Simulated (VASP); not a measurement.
Hf7SiO15 (a cell with a defect): single point with PBE

System: Hf7SiO15 (a cell with a defect).

```
Hf Si O
1.0
    -0.89291    5.21249    5.27760
     4.26871    0.00000    5.27256
     5.16162    5.21249   -0.00503
Hf Si O
7 1 15
Direct
  0.45540 0.27500 0.98582
  0.95826 0.74346 0.49992
  0.01692 0.77282 0.94069
  0.51234 0.29330 0.43960
  0.08394 0.18973 0.48947
  0.55188 0.73167 0.00697
  0.99442 0.21442 0.04776
  0.46465 0.70881 0.56637
  0.16120 0.81653 0.59957
  0.61563 0.34973 0.11975
  0.12418 0.39953 0.13828
  0.71825 0.65669 0.55539
  0.37322 0.68285 0.85639
  0.86002 0.13811 0.40597
  0.41013 0.02631 0.44862
  0.88422 0.58710 0.87299
  0.31342 0.05608 0.99289
  0.00167 0.14277 0.79714
  0.51294 0.64464 0.31992
  0.19496 0.44569 0.46288
  0.69496 0.96442 0.95657
  0.48308 0.40364 0.67532
  0.98795 0.86797 0.18295
```

```yaml
Program: VASP 6.6.1
Task: single point
Functional: PBE
Potentials_or_basis: VASP PAW PBE potentials, release 64 (Hf_pv, Si, O)
Cutoff: 520 eV
k_mesh: 1 × 1 × 1, shifted
Occupations: fermi-dirac, width 0.01 eV
Spin: no spin polarisation
Dipole_correction: no
Charge: 2
Further_INCAR_settings: ALGO = Normal; EDIFF = 1e-06; NBANDS = 99; NELECT = 162.0
```

The largest force is 0.271 eV/Å.

Forces in eV/Å, atoms in the order of the input:
```
Hf  -0.096 -0.111  0.136
Hf  -0.208  0.040  0.051
Hf   0.104  0.020  0.118
Hf   0.055 -0.082  0.239
Hf   0.138  0.203  0.115
Hf   0.152  0.137  0.076
Hf  -0.092 -0.081 -0.117
Si  -0.024 -0.083  0.015
O    0.168 -0.118 -0.041
O    0.136 -0.004 -0.133
O   -0.079  0.046 -0.012
O   -0.004  0.115  0.206
O    0.030  0.049 -0.037
O   -0.046 -0.048 -0.061
O    0.047 -0.051 -0.072
O   -0.020  0.010  0.011
O    0.023  0.048  0.014
O   -0.122  0.087 -0.006
O   -0.066 -0.076 -0.134
O    0.054 -0.099 -0.090
O   -0.058 -0.033 -0.118
O   -0.122 -0.003 -0.188
O    0.027  0.033  0.028
```

Levels at points of the mesh, in eV from the Fermi level:
```csv
k point,band 78,band 79,band 80,band 81,band 82,band 83,band 84,band 85
"(0.25, 0.25, 0.25)",-0.83,-0.78,-0.61,-0.27,3.55,4.11,4.34,4.44
```

It took 2.3 min on 1 thread of Intel Xeon 8481C (shared host), peak memory 0.41 GiB.

Caveat: the k points lie up to 0.55 Å⁻¹ apart; the cell carries a net charge on a neutralising background, which shifts energy and pressure; the cell is charged against a uniform background, so pressure and absolute levels hang on convention; spin-orbit coupling is left out, which moves the levels of the heavy elements.
